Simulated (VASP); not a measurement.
# SnSe (R-3m) in VASP: single point with r2SCAN

Aim: the single point of SnSe with r2SCAN.

All numbers are computed with VASP 6.6.1; they aren't measurements. Logs are shortened: lines on timing, memory, paths and dates and some standing lists are left out, and cuts for length are marked.

## 1. The cell of the first run

Symmetry: R-3m, No. 166, trigonal system. Conventional cell: a = 4.328 Å, b = 4.328 Å, c = 10.079 Å, α = 90.00°, β = 90.00°, γ = 120.00°. Sn (site symmetry -3m) has 6 Se at 3.01 Å within 4.0 Å. Within 4.0 Å of Se (site symmetry -3m) lie 6 Sn at 3.01 Å.

## 2. Single point, r2SCAN

POSCAR reads:

```
SnSe
1.0
   -0.1003333333      2.9598333333      2.9598333333
    2.9598333333     -0.1003333333      2.9598333333
    2.9598333333      2.9598333333     -0.1003333333
Sn Se
1 1
Direct
    0.0000000000      0.0000000000      0.0000000000
    0.5000000000      0.5000000000      0.5000000000
```

INCAR.step1 reads:

```
SYSTEM = SnSe
ALGO = Normal
EDIFF = 1E-5
ENCUT = 550
GGA = PE
GGA_COMPAT = .FALSE.
ISMEAR = 0
LASPH = .TRUE.
LCHARG = .FALSE.
LREAL = .FALSE.
LWAVE = .TRUE.
NBANDS = 17
NELM = 120
PREC = Accurate
SIGMA = 0.05
```

INCAR.step2 reads:

```
SYSTEM = SnSe
ALGO = Normal
EDIFF = 1E-6
ENCUT = 550
GGA_COMPAT = .FALSE.
ISIF = 2
ISMEAR = 0
ISTART = 1
LASPH = .TRUE.
LCHARG = .FALSE.
LMIXTAU = .TRUE.
LREAL = .FALSE.
LWAVE = .FALSE.
METAGGA = R2SCAN
NBANDS = 17
NELM = 120
PREC = Accurate
SIGMA = 0.05
```

KPOINTS reads:

```
k-points
0
G
  6 6 6
  0 0 0
```

Potentials or basis: VASP PAW PBE potentials, release 64 (Sn_d, Se).

Started as:

```console
> cat potpaw_PBE.64/Sn_d/POTCAR potpaw_PBE.64/Se/POTCAR > POTCAR
> cp INCAR.step1 INCAR
> mpirun -np 1 vasp_std > vasp.out
> cp INCAR.step2 INCAR
> mpirun -np 1 vasp_std > vasp.out
```

OUTCAR:

```text
SYSTEM = SnSe
   EDIFF = 1E-6
   ENCUT = 550
   ISIF = 2
   ISMEAR = 0
   ISTART = 1
   LASPH = .TRUE.
   LREAL = .FALSE.
   METAGGA = R2SCAN
   NELM = 120
   PREC = Accurate

 ion  position               nearest neighbor table
   1  0.000  0.000  0.000-   2 3.01   2 3.01   2 3.01   2 3.01   2 3.01   2 3.01
   2  0.500  0.500  0.500-   1 3.01   1 3.01   1 3.01   1 3.01   1 3.01   1 3.01

  LATTYP: Found a trigonal (rhomboedric) cell.
 ALAT       =     4.1870387507
 COS(alpha) =     0.4658340511

  Lattice vectors:

 A1 = (  -0.1003333333,   2.9598333333,   2.9598333333)
 A2 = (   2.9598333333,  -0.1003333333,   2.9598333333)
 A3 = (   2.9598333333,   2.9598333333,  -0.1003333333)

Analysis of symmetry for initial positions (statically):
=====================================================================
 Subroutine PRICEL returns:
 Original cell was already a primitive cell.

 Routine SETGRP: Setting up the symmetry group for a
 trigonal (rhombohedral) supercell.

 Subroutine GETGRP returns: Found 12 space group operations
 (whereof 12 operations were pure point group operations)
 out of a pool of 12 trial point group operations.

The static configuration has the point symmetry D_3d.

Analysis of symmetry for dynamics (positions and initial velocities):
=====================================================================
 Subroutine PRICEL returns:
 Original cell was already a primitive cell.

 Routine SETGRP: Setting up the symmetry group for a
 trigonal (rhombohedral) supercell.

 Subroutine GETGRP returns: Found 12 space group operations
 (whereof 12 operations were pure point group operations)
 out of a pool of 12 trial point group operations.

The dynamic configuration has the point symmetry D_3d.

 Subroutine INISYM returns: Found 12 space group operations
 (whereof 12 operations are pure point group operations),
 and found     1 'primitive' translations

----------------------------------------------------------------------------------------

                                     Primitive cell

  volume of cell :      54.4958

  direct lattice vectors                    reciprocal lattice vectors
    -0.100333333  2.959833333  2.959833333    -0.160572728  0.166206859  0.166206859
     2.959833333 -0.100333333  2.959833333     0.166206859 -0.160572728  0.166206859
     2.959833333  2.959833333 -0.100333333     0.166206859  0.166206859 -0.160572728

  length of vectors
     4.187038751  4.187038751  4.187038751     0.284663031  0.284663031  0.284663031

  position of ions in fractional coordinates (direct lattice)
     0.000000000  0.000000000  0.000000000
     0.500000000  0.500000000  0.500000000

  ion indices of the primitive-cell ions
   primitive index   ion index
                 1           1
                 2           2

----------------------------------------------------------------------------------------

 KPOINTS: k-points

Automatic generation of k-mesh.
 Grid dimensions read from file:
 generate k-points for:    6    6    6

 Generating k-lattice:

  Cartesian coordinates                     Fractional coordinates (reciprocal lattice)
    -0.026762121  0.027701143  0.027701143     0.166666667 -0.000000000 -0.000000000
     0.027701143 -0.026762121  0.027701143    -0.000000000  0.166666667 -0.000000000
     0.027701143  0.027701143 -0.026762121    -0.000000000 -0.000000000  0.166666667

  Length of vectors
     0.047443838  0.047443838  0.047443838

  Shift w.r.t. Gamma in fractional coordinates (k-lattice)
     0.000000000  0.000000000  0.000000000

 Subroutine IBZKPT returns following result:
 ===========================================

 Found     32 irreducible k-points:

 Following reciprocal coordinates:
            Coordinates               Weight
  0.000000  0.000000  0.000000      1.000000
  0.166667  0.000000  0.000000      6.000000
  0.333333  0.000000 -0.000000      6.000000
  0.500000  0.000000 -0.000000      3.000000
  0.166667  0.166667  0.000000      6.000000
  0.333333  0.166667  0.000000     12.000000
[... 16 lines left out ...]
  0.500000  0.500000  0.166667      6.000000
 -0.333333  0.500000  0.166667     12.000000
 [... further k-points ...]
   k-points           NKPTS =     32   k-points in BZ     NKDIM =     32   number of bands    NBANDS=     17
   number of dos      NEDOS =    301   number of ions     NIONS =      2
   total plane-waves  NPLWV =  32768
   dimension x,y,z NGX =    32 NGY =   32 NGZ =   32
   dimension x,y,z NGXF=    64 NGYF=   64 NGZF=   64
   ions per type =               1   1
   NGX,Y,Z   is equivalent  to a cutoff of  12.71, 12.71, 12.71 a.u.
   NGXF,Y,Z  is equivalent  to a cutoff of  25.41, 25.41, 25.41 a.u.
 SYSTEM =  SnSe
   PREC   = accura    normal or accurate (medium, high low for compatibility)
   ISTART =      1    job   : 0-new  1-cont  2-samecut
   ICHARG =      0    charge: 1-file 2-atom 10-const
   ISPIN  =      1    spin polarized calculation?
   LNONCOLLINEAR =      F non collinear calculations
   LSORBIT =      F    spin-orbit coupling
   LASPH  =      T    aspherical Exc in radial PAW
   ENCUT  =  550.0 eV  40.42 Ry    6.36 a.u.   8.01  8.01  8.01*2*pi/ulx,y,z
   NELM   =    120;   NELMIN=  2; NELMDL=  0     # of ELM steps
   EDIFF  = 0.1E-05   stopping-criterion for ELM
   LREAL  =      F    real-space projection
   EDIFFG = 0.1E-04   stopping-criterion for IOM
   NSW    =      0    number of steps for IOM
   IBRION =     -1    ionic relax: 0-MD 1-quasi-New 2-CG
   NFREE  =      0    steps in history (QN), initial steepest desc. (CG)
   ISIF   =      2    stress and relaxation
   ISYM   =      2    0-nonsym 1-usesym 2-fastsym
   POTIM  = 0.5000    time-step for ionic-motion
   TEBEG  =    0.0;   TEEND  =   0.0 temperature during run
   PSTRESS=    0.0 pullay stress
   NELECT =      20.0000    total number of electrons
   NUPDOWN=      -1.0000    fix difference up-down
   EMIN   =  10.00;   EMAX   =-10.00  energy-range for DOS
   EFERMI =   0.00;   METHOD = LEGACY
   ISMEAR =     0;   SIGMA  =   0.05  broadening in eV -4-tet -1-fermi 0-gaus
   EFERMI_NEDOS =   21; number of points for ismear=-14 and -15
   IALGO  =     38    algorithm
   IMIX   =      4    mixing-type and parameters
     AMIX     =   0.40;   BMIX     =  1.00
     AMIX_MAG =   1.60;   BMIX_MAG =  1.00
  volume/ion in A,a.u.               =      27.25       183.88
  Fermi-wavevector in a.u.,A,eV,Ry     =   1.172097  2.214943 18.691851  1.373812
  Thomas-Fermi vector in A             =   2.308531
   LORBIT       =      0    0 simple, 1 ext, 2 COOP (PROOUT), +10 PAW based schemes
   METAGGA = R2SCAN    functional components
   LHFCALC =     F    Hartree Fock is set to
   AEXX    =    0.0000 exact exchange contribution
   IVDW    =     0    specifies the selected vdW correction
   LEPSILON=     F    determine dielectric tensor
   LRPA    =     F    only Hartree local field effects (RPA)
 non-spin polarized calculation
 Gauss-broadening in eV      SIGMA  =   0.05
  energy-cutoff  :      550.00
  volume of cell :       54.50
 maximum number of plane-waves:      1617
   NGX = 15   NGY = 15   NGZ = 15

 number of electron      19.9999998 magnetization

 Free energy of the ion-electron system (eV)
  ---------------------------------------------------
  ext. energy  EPLUGINS =         0.00000000
  ---------------------------------------------------
  free energy    TOTEN  =       -39.88114224 eV

  energy without entropy =      -39.88105952  energy(sigma->0) =      -39.88110088

 E-fermi :   5.8283     XC(G=0): -10.2017

 val. band max:        5.7548606352   @ k =   0.5000   0.0000  -0.0000
 cond. band min:       5.8842176038   @ k =   0.5000   0.5000   0.5000
 fundamental gap:      0.1293569686
 Fermi energy:         5.8282728280

 k-point     1 :       0.0000    0.0000    0.0000
  band No.  band energies     occupation
      1     -16.8475      2.00000
      2     -16.8475      2.00000
      3     -16.8432      2.00000
      4     -16.8404      2.00000
      5     -16.8404      2.00000
      6      -9.0226      2.00000
[... 9 lines left out ...]
     16      12.2629      0.00000
     17      14.0468      0.00000

 k-point     2 :       0.1667    0.0000    0.0000
  band No.  band energies     occupation
      1     -16.8498      2.00000
      2     -16.8475      2.00000
      3     -16.8408      2.00000
      4     -16.8404      2.00000
      5     -16.8379      2.00000
      6      -8.8281      2.00000
[... 9 lines left out ...]
     16      12.8127      0.00000
     17      15.6792      0.00000

 k-point     3 :       0.3333    0.0000   -0.0000
  band No.  band energies     occupation
      1     -16.8545      2.00000
      2     -16.8502      2.00000
      3     -16.8400      2.00000
      4     -16.8338      2.00000
      5     -16.8325      2.00000
      6      -8.3630      2.00000
[... 9 lines left out ...]
     16      14.5439      0.00000
     17      17.7677      0.00000

 k-point     4 :       0.5000    0.0000   -0.0000
  band No.  band energies     occupation
      1     -16.8569      2.00000
      2     -16.8518      2.00000
      3     -16.8396      2.00000
      4     -16.8303      2.00000
      5     -16.8299      2.00000
      6      -8.0712      2.00000
[... 9 lines left out ...]
     16      15.7290      0.00000
     17      16.8376      0.00000
[... 343 lines left out ...]
      1     -16.8628      2.00000
      2     -16.8460      2.00000
      3     -16.8419      2.00000
      4     -16.8323      2.00000
      5     -16.8291      2.00000
      6      -8.0309      2.00000
[... 9 lines left out ...]
     16      16.2412      0.00000
     17      16.4628      0.00000

 k-point    23 :       0.5000    0.5000    0.1667
  band No.  band energies     occupation
      1     -16.8714      2.00000
      2     -16.8463      2.00000
      3     -16.8410      2.00000
      4     -16.8285      2.00000
      5     -16.8251      2.00000
      6      -7.8142      2.00000
[... 9 lines left out ...]
     16      17.2953      0.00000
     17      17.7135      0.00000

 k-point    24 :      -0.3333    0.5000    0.1667
  band No.  band energies     occupation
      1     -16.8711      2.00000
      2     -16.8437      2.00000
      3     -16.8423      2.00000
      4     -16.8310      2.00000
      5     -16.8243      2.00000
      6      -7.7285      2.00000
[... 9 lines left out ...]
     16      17.0915      0.00000
     17      18.8560      0.00000

 [... further k-points ...]

------------------------ aborting loop because EDIFF is reached ----------------------------------------

  FORCE on cell =-STRESS in cart. coord.  units (eV):
  Direction    XX          YY          ZZ          XY          YZ          ZX
  --------------------------------------------------------------------------------------
  -------------------------------------------------------------------------------------
  Total       -0.1482582     -0.1482582     -0.1482582      0.2033600      0.2033600      0.2033600
  in kB       -4.3587908     -4.3587908     -4.3587908      5.9787825      5.9787825      5.9787825
  external PRESSURE =      -4.3587908 kB  Pullay stress =       0.0000000 kB

 VOLUME and BASIS-vectors are now :
 -----------------------------------------------------------------------------
  energy-cutoff  :      550.00
  volume of cell :       54.50
      direct lattice vectors                 reciprocal lattice vectors
    -0.100333333  2.959833333  2.959833333    -0.160572728  0.166206859  0.166206859
     2.959833333 -0.100333333  2.959833333     0.166206859 -0.160572728  0.166206859
     2.959833333  2.959833333 -0.100333333     0.166206859  0.166206859 -0.160572728

 POSITION                                       TOTAL-FORCE (eV/Angst)
 -----------------------------------------------------------------------------------
      0.00000      0.00000      0.00000        -0.000000      0.000000     -0.000000
      2.90967      2.90967      2.90967         0.000000      0.000000      0.000000
 -----------------------------------------------------------------------------------
    total drift:                                0.000000     -0.000000     -0.000000

  FREE ENERGIE OF THE ION-ELECTRON SYSTEM (eV)
  ---------------------------------------------------
  free  energy   TOTEN  =       -39.8811422397 eV

  energy  without entropy=      -39.8810595173  energy(sigma->0) =      -39.88110088
```

Wall time 1.8 min (1 thread of AMD EPYC (Zen 3), shared host); peak memory 0.17 GiB.

Results:

```yaml
Free_energy: -39.8811 eV
Pressure: -0.4 GPa
Band_gap_on_the_k_mesh: 0.13 eV (least direct gap 0.44 eV)
```

Stress tensor (GPa, compression positive):
```
-0.44  0.60  0.60
 0.60 -0.44  0.60
 0.60  0.60 -0.44
```

Levels at points of the mesh, in eV from the valence-band top:
```
           k point  band 8  band 9  band 10  band 11  band 12  band 13
(0.00, 0.00, 0.00)   -2.82   -2.82    -2.41     4.23     4.37     4.37
(0.50, 0.00, 0.00)   -2.44   -2.29     0.00     0.49     1.09     1.33
(0.50, 0.50, 0.00)   -5.99   -4.32    -3.97     3.09     5.27     5.45
(0.50, 0.50, 0.50)   -2.57   -2.57    -0.31     0.13     0.83     0.83
```

Caveat: semilocal functionals underestimate gaps, and a narrow one can read as zero; the PAW data sets were made with another functional, which shifts forces and pressure a little; spin-orbit coupling is left out, which moves the levels of the heavy elements. A k mesh can miss the band edges.
